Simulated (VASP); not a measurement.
Set up this calculation in VASP 6.6.1, as the native input.

```yaml
Task: relaxation of cell and atoms
Functional: r2SCAN
Potentials_or_basis: VASP PAW PBE potentials, release 64 (Ni)
Cutoff: 600 eV
k_mesh: 15 × 15 × 15
Occupations: fermi-dirac, width 0.1 eV
Spin: no spin polarisation
Dipole_correction: no
Further_INCAR_settings: ALGO = Normal; EDIFF = 1e-07; IBRION = 2; EDIFFG = -0.01; NSW = 80; ISIF = 3
```

Ni:

```
CELL_PARAMETERS angstrom
0.00000 1.76194 1.76194
1.76194 0.00000 1.76194
1.76194 1.76194 0.00000
ATOMIC_POSITIONS crystal
Ni 0.00000 0.00000 0.00000
```

One way to write it, as run:

POSCAR

```
Ni
1.0
    0.0000000000      1.7619400000      1.7619400000
    1.7619400000      0.0000000000      1.7619400000
    1.7619400000      1.7619400000      0.0000000000
Ni
1
Direct
    0.0000000000      0.0000000000      0.0000000000
```

INCAR.step1

```
SYSTEM = Ni
  ALGO = Normal
  EDIFF = 1E-4
  ENCUT = 600
  GGA = PE
  ISMEAR = -1
  LASPH = .TRUE.
  LCHARG = .FALSE.
  LREAL = .FALSE.
  LWAVE = .TRUE.
  NELM = 80
  PREC = Accurate
  SIGMA = 0.1
```

INCAR.step2

```
SYSTEM = Ni
  ALGO = Normal
  EDIFF = 1E-7
  EDIFFG = -0.01
  ENCUT = 600
  IBRION = 2
  ISIF = 3
  ISMEAR = -1
  ISTART = 1
  LASPH = .TRUE.
  LCHARG = .FALSE.
  LMIXTAU = .TRUE.
  LREAL = .FALSE.
  LWAVE = .FALSE.
  METAGGA = R2SCAN
  NELM = 80
  NSW = 80
  PREC = Accurate
  SIGMA = 0.1
```

KPOINTS

```
k-points
0
G
  15 15 15
  0 0 0
```

Potentials or basis: VASP PAW PBE potentials, release 64 (Ni).

Command:

```bash
$ cat potpaw_PBE.64/Ni/POTCAR > POTCAR
$ cp INCAR.step1 INCAR
$ mpirun -np 1 vasp_std > vasp.out
$ cp INCAR.step2 INCAR
$ mpirun -np 1 vasp_std > vasp.out
```

Results of the run:

```yaml
Relaxed_volume: 10.43 Å³/atom
Relaxed_cell: a = 2.453 Å, b = 2.453 Å, c = 2.453 Å, α = 60.00°, β = 60.00°, γ = 60.00°
Space_group_after_relaxing_to_0.1_Å: Fm-3m (No. 225)
Energy_gained_by_relaxing: 16.1 meV/atom
Ionic_steps: 3
Pressure_after_relaxing: -0.1 GPa
Band_gap_on_the_k_mesh: zero (bands 5 and 6 overlap by 1.10 eV)
```

Caveat: the PAW data sets were made with another functional, which shifts forces and pressure a little; the run has no spin polarisation.

Run time: 99 s on 1 thread of AMD EPYC 9R45 96-Core Processor (Zen 5), with other jobs on the host, peak memory 0.11 GiB.
